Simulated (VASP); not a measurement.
Write the native input for VASP 6.6.1 that does the following.

* Task: single point
* Functional: PBE
* Potentials or basis: VASP PAW PBE potentials, release 64 (Pd)
* Cutoff: 520 eV
* k mesh: 13 × 13 × 13
* Occupations: fermi-dirac, width 0.03 eV
* Spin: no spin polarisation
* Dipole correction: no
* Further INCAR settings: ALGO = Normal; EDIFF = 1e-06; NBANDS = 11

The structure of Pd lies in POSCAR:

```
Pd
1.0
    2.6473055650      0.0000000000      0.0000000000
    0.0000000000      2.6473055650      0.0000000000
    0.0000000000      0.0000000000      2.6473055650
Pd
1
Direct
    0.0000000000      0.0000000000      0.0000000000
```

This cell differs from its parent crystal: volume scaled by 1.04.

These files were run (other wordings do the same):

INCAR

```
ALGO = Normal
EDIFF = 1E-6
ENCUT = 520
GGA = PE
ISIF = 2
ISMEAR = -1
LASPH = True
LCHARG = False
LREAL = False
LWAVE = False
NBANDS = 11
NELM = 60
PREC = Accurate
SIGMA = 0.03
```

KPOINTS

```
k-points
0
Gamma
  13 13 13
```

Potentials or basis: VASP PAW PBE potentials, release 64 (Pd).

The run is started by

```console
$ cat potpaw_PBE.64/Pd/POTCAR > POTCAR
$ mpirun -np 1 vasp_std > vasp.out
```

Results of the run:

```
Pressure               : -4.6 GPa
Band gap on the k mesh : zero (band 5 reaches 7.61 eV, above the bottom of band 6 at 6.06 eV)
```

Run time: 16 s on 1 thread of Intel Xeon 8259CL (shared host), peak memory 0.13 GiB.
